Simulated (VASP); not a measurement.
Runs of VASP 6.6.1 on KBr. It takes space group Fm-3m (No. 225, cubic). Conventional cell: a = 6.605 Å, b = 6.605 Å, c = 6.605 Å, α = 90.00°, β = 90.00°, γ = 90.00°. K (site symmetry m-3m) has 6 Br at 3.30 Å within 4.3 Å. Within 4.3 Å of Br (site symmetry m-3m) lie 6 K at 3.30 Å. 

```csv
level,k mesh,grid for exact exchange (PRECFOCK),share of exact exchange,screening parameter,gap on the mesh (eV),pressure (GPa)
PBE,8 × 8 × 8,-,-,-,4.43,0.7
HSE06,4 × 4 × 4,Normal,0.25,0.2079 1/Å,5.59,0.4
r2SCAN,4 × 4 × 4,-,-,-,(a),0.0
PBE,4 × 4 × 4,-,-,-,4.43,0.7
PBE0,4 × 4 × 4,Normal,0.25,-,6.32,0.4
```

Alike in all rows: task single point; potentials or basis VASP PAW PBE potentials, release 64 (K_sv, Br); no spin polarisation; cell as given; cutoff (eV) 520; smearing gaussian 0.01 eV.

Q: Estimate the missing entries.

A: (a) 5.07.

Caveats: the PAW data sets were made with another functional, which shifts forces and pressure a little (at least some runs).

A k mesh can miss the band edges, and the runs leave out spin-orbit coupling on Br.

Wall-clock times with 2 atoms in the input: PBE single point (2 runs), 14 to 32 s each; r2SCAN single point, 44 s; HSE06 single point, 7.1 min; PBE0 single point, 7.3 min. They ran on one MPI rank of Intel Xeon Platinum 8488C (Sapphire Rapids). This isn't a like-for-like benchmark. The hosts were shared with other jobs, which can slow a run.
